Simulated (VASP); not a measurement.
# TiTe2 in VASP: relaxation of the atoms with PBE+D3(BJ)

Aim: the relaxation of the atoms of TiTe2 with PBE+D3(BJ).

All numbers are computed with VASP 6.6.1; they aren't measurements. Logs are shortened: lines on timing, memory, paths and dates and some standing lists are left out, and cuts for length are marked.

**1. The cell of the first run**

The cell holds a slab with vacuum, 3 atoms: a = 3.761 Å, b = 3.761 Å, c = 32.000 Å, α = 90.00°, β = 90.00°, γ = 120.00°.

**2. Relaxation of the atoms, PBE+D3(BJ) (biaxial strain +0.020)**

INCAR

```
ALGO = Normal
DIPOL = 0.5 0.5 0.500
EDIFF = 1E-7
EDIFFG = -0.01
ENCUT = 450
GGA = PE
GGA_COMPAT = F
IBRION = 2
IDIPOL = 3
ISIF = 2
ISMEAR = 0
IVDW = 12
LASPH = T
LCHARG = F
LDIPOL = T
LREAL = F
LWAVE = F
NELM = 120
NELMDL = -8
NELMIN = 4
NSW = 60
PREC = Accurate
SIGMA = 0.01
```

KPOINTS

```
k-points
0
Gamma
  12 12 1
```

POSCAR

```
TiTe2
1.0
    3.7608270982      0.0000000000      0.0000000000
   -1.8804135491      3.2569718063      0.0000000000
    0.0000000000      0.0000000000     32.0000000000
Ti Te
1 2
Direct
    0.0000000000      0.0000000000      0.5000000000
    0.3333333333      0.6666666667      0.5559970649
    0.3333333333      0.6666666667      0.4440029351
```

Potentials or basis: VASP PAW PBE potentials, release 64 (Ti_sv, Te).

Started as:

```sh
> cat potpaw_PBE.64/Ti_sv/POTCAR potpaw_PBE.64/Te/POTCAR > POTCAR
> mpirun -np 1 vasp_std > vasp.out
```

OUTCAR:

```text
EDIFF = 1E-7
   EDIFFG = -0.01
   ENCUT = 450
   GGA = PE
   IBRION = 2
   ISIF = 2
   ISMEAR = 0
   IVDW = 12
   LASPH = T
   LREAL = F
   NELM = 120
   NELMDL = -8
   NELMIN = 4
   NSW = 60
   PREC = Accurate
 IVDW          = 12

 ion  position               nearest neighbor table
   1  0.000  0.000  0.500-   2 2.82   3 2.82   2 2.82   3 2.82   2 2.82   3 2.82
   2  0.333  0.667  0.556-   1 2.82   1 2.82   1 2.82   3 3.58
   3  0.333  0.667  0.444-   1 2.82   1 2.82   1 2.82   2 3.58

  LATTYP: Found a hexagonal cell.
 ALAT       =     3.7608270982
 C/A-ratio  =     8.5087665996

  Lattice vectors:

 A1 = (   3.7608270982,   0.0000000000,   0.0000000000)
 A2 = (  -1.8804135491,   3.2569718063,   0.0000000000)
 A3 = (   0.0000000000,   0.0000000000,  32.0000000000)

Analysis of symmetry for initial positions (statically):
=====================================================================
 Subroutine PRICEL returns:
 Original cell was already a primitive cell.

 Routine SETGRP: Setting up the symmetry group for a
 hexagonal supercell.

 Subroutine GETGRP returns: Found 12 space group operations
 (whereof 12 operations were pure point group operations)
 out of a pool of 24 trial point group operations.

The static configuration has the point symmetry D_3h.

Analysis of symmetry for dynamics (positions and initial velocities):
=====================================================================
 Subroutine PRICEL returns:
 Original cell was already a primitive cell.

 Routine SETGRP: Setting up the symmetry group for a
 hexagonal supercell.

 Subroutine GETGRP returns: Found 12 space group operations
 (whereof 12 operations were pure point group operations)
 out of a pool of 24 trial point group operations.

The dynamic configuration has the point symmetry D_3h.

 Subroutine INISYM returns: Found 12 space group operations
 (whereof 12 operations are pure point group operations),
 and found     1 'primitive' translations

----------------------------------------------------------------------------------------

                                     Primitive cell

  volume of cell :     391.9651

  direct lattice vectors                    reciprocal lattice vectors
     3.760827098  0.000000000  0.000000000     0.265898956  0.153516834  0.000000000
    -1.880413549  3.256971806  0.000000000     0.000000000  0.307033668  0.000000000
[... 93 lines left out ...]
   NUPDOWN=      -1.0000    fix difference up-down
   EMIN   =  10.00;   EMAX   =-10.00  energy-range for DOS
   EFERMI =   0.00;   METHOD = LEGACY
   ISMEAR =     0;   SIGMA  =   0.01  broadening in eV -4-tet -1-fermi 0-gaus
   EFERMI_NEDOS =   21; number of points for ismear=-14 and -15
   IALGO  =     38    algorithm
   IMIX   =      4    mixing-type and parameters
     AMIX     =   0.40;   BMIX     =  1.00
     AMIX_MAG =   1.60;   BMIX_MAG =  1.00
  volume/ion in A,a.u.               =     130.66       881.70
  Fermi-wavevector in a.u.,A,eV,Ry     =   0.645252  1.219350  5.664790  0.416350
  Thomas-Fermi vector in A             =   1.712847
   LORBIT       =      0    0 simple, 1 ext, 2 COOP (PROOUT), +10 PAW based schemes
   GGA     = PE    functional components
   LHFCALC =     F    Hartree Fock is set to
   AEXX    =    0.0000 exact exchange contribution
   IVDW    =    12    specifies the selected vdW correction
   LEPSILON=     F    determine dielectric tensor
   LRPA    =     F    only Hartree local field effects (RPA)
 conjugate gradient relaxation of ions
 non-spin polarized calculation
 Gauss-broadening in eV      SIGMA  =   0.01
  energy-cutoff  :      450.00
  volume of cell :      391.97
 maximum number of plane-waves:      8583
 NGX is ok and might be reduce to    28
   NGX = 13   NGY = 13   NGZ =111

--------------------------------------- Ionic step        1  -------------------------------------------

 number of electron      23.9999999 magnetization

 Free energy of the ion-electron system (eV)
  ---------------------------------------------------
  ext. energy  EPLUGINS =         0.00000000
  ---------------------------------------------------
  free energy    TOTEN  =       -15.87949850 eV

  energy without entropy =      -15.87949850  energy(sigma->0) =      -15.87949850

------------------------ aborting loop because EDIFF is reached ----------------------------------------

 Edisp (eV)   -1.02119

 E8    (eV) :    -0.4998
[... 32 lines left out ...]
--------------------------------------- Ionic step        2  -------------------------------------------

 number of electron      24.0000000 magnetization

 dipolmoment           0.000000      0.000000     -0.000000 electrons x Angstroem

------------------------ aborting loop because EDIFF is reached ----------------------------------------

 Edisp (eV)   -1.02336

 E8    (eV) :    -0.5009
[... 32 lines left out ...]
--------------------------------------- Ionic step        3  -------------------------------------------

 number of electron      23.9999999 magnetization

 dipolmoment           0.000000      0.000000      0.000000 electrons x Angstroem

 Free energy of the ion-electron system (eV)
  ---------------------------------------------------
  ext. energy  EPLUGINS =         0.00000000
  ---------------------------------------------------
  free energy    TOTEN  =       -15.87903239 eV

  energy without entropy =      -15.87903239  energy(sigma->0) =      -15.87903239

 E-fermi :  -2.8899     XC(G=0):  -2.4059

 val. band max:       -2.9567186711   @ k =   0.0000   0.0000   0.0000
 cond. band min:      -2.7346542820   @ k =   0.4167   0.0000   0.0000
 fundamental gap:      0.2220643891
 Fermi energy:        -2.8899035505

 k-point     1 :       0.0000    0.0000    0.0000
  band No.  band energies     occupation
      1     -60.0382      2.00000
      2     -36.3303      2.00000
      3     -36.3303      2.00000
      4     -36.1801      2.00000
      5     -14.5618      2.00000
      6     -13.6598      2.00000
[... 340 lines left out ...]
      5     -12.9831      2.00000
      6     -12.4325      2.00000
[... 8 lines left out ...]
     15      -0.6566      0.00000
     16      -0.5802      0.00000

------------------------ aborting loop because EDIFF is reached ----------------------------------------

 vacuum level on the upper side and lower side of the slab       (xc-potential included)        -0.025        -0.025

 Edisp (eV)   -1.02543

 E8    (eV) :    -0.5020

  FORCE on cell =-STRESS in cart. coord.  units (eV):
  Direction    XX          YY          ZZ          XY          YZ          ZX
  --------------------------------------------------------------------------------------
  -------------------------------------------------------------------------------------
  Total      -1.17566    -1.17566    -0.06535     0.00000    -0.00000    -0.00000
  in kB      -4.80558    -4.80558    -0.26714     0.00000    -0.00000    -0.00000
  external pressure =       -3.29 kB  Pullay stress =        0.00 kB
[... 18 lines left out ...]
  FREE ENERGIE OF THE ION-ELECTRON SYSTEM (eV)
  ---------------------------------------------------
  free  energy   TOTEN  =       -16.9044643715 eV

  energy  without entropy=      -16.9044643715  energy(sigma->0) =      -16.90446437

 reached required accuracy - stopping structural energy minimisation

 vacuum level on the upper side and lower side of the slab         2.376         2.376
```

CONTCAR:

```text
TiTe2
   1.00000000000000
     3.7608270982000001    0.0000000000000000    0.0000000000000000
    -1.8804135491000000    3.2569718063000002    0.0000000000000000
     0.0000000000000000    0.0000000000000000   32.0000000000000000
  Ti              Te
     1     2
Direct
     0.0000000000000000    0.0000000000000000    0.5000000000000000
     0.3333333332999970    0.6666666667000030    0.5554236284567421
     0.3333333332999970    0.6666666667000030    0.4445763715432579

  0.00000000E+00  0.00000000E+00  0.00000000E+00
  0.00000000E+00  0.00000000E+00  0.00000000E+00
  0.00000000E+00  0.00000000E+00  0.00000000E+00
```

Wall time 12 min (1 thread of Intel Xeon 8259CL, shared host); peak memory 0.53 GiB.

Results:

```
Free energy                  : -16.9045 eV
Energy gained by relaxing    : 1.3 meV/atom
Ionic steps                  : 3
Largest force after relaxing : 0.008 eV/Å
Band gap on the k mesh       : 0.22 eV (least direct gap 0.58 eV)
Dispersion energy per atom   : -0.342 eV
```

Forces on the atoms (eV/Å):
```
Ti   0.000  0.000  0.000
Te   0.000  0.000 -0.008
Te   0.000  0.000  0.008
```

Step by step:
```tsv
step	energy change (eV)	largest force (eV/Å)	pressure (GPa)
1	0.0000	0.1949	-0.47
2	-0.0028	0.1002	-0.40
3	-0.0038	0.0082	-0.33
```

Final structure:
```xyz
3
Lattice="3.7608 0.0000 0.0000 -1.8804 3.2570 0.0000 0.0000 0.0000 32.0000" Properties=species:S:1:pos:R:3 pbc="T T T"
Ti    0.0000    0.0000   16.0000
Te    0.0000    2.1713   17.7736
Te    0.0000    2.1713   14.2264
```

Levels at points of the mesh, in eV from the valence-band top:
```csv
k point,band 9,band 10,band 11,band 12,band 13,band 14,band 15,band 16
"(0.00, 0.00, 0.00)",-0.75,-0.75,0.00,0.00,0.95,2.82,2.82,2.96
"(0.50, 0.00, 0.00)",-2.50,-1.22,-0.57,-0.35,0.23,1.65,1.94,3.13
```

Caveat: the cell differs from its parent crystal (biaxial strain +0.020); semilocal functionals underestimate gaps, and a narrow one can read as zero; spin-orbit coupling is left out, which moves the levels of the heavy elements.
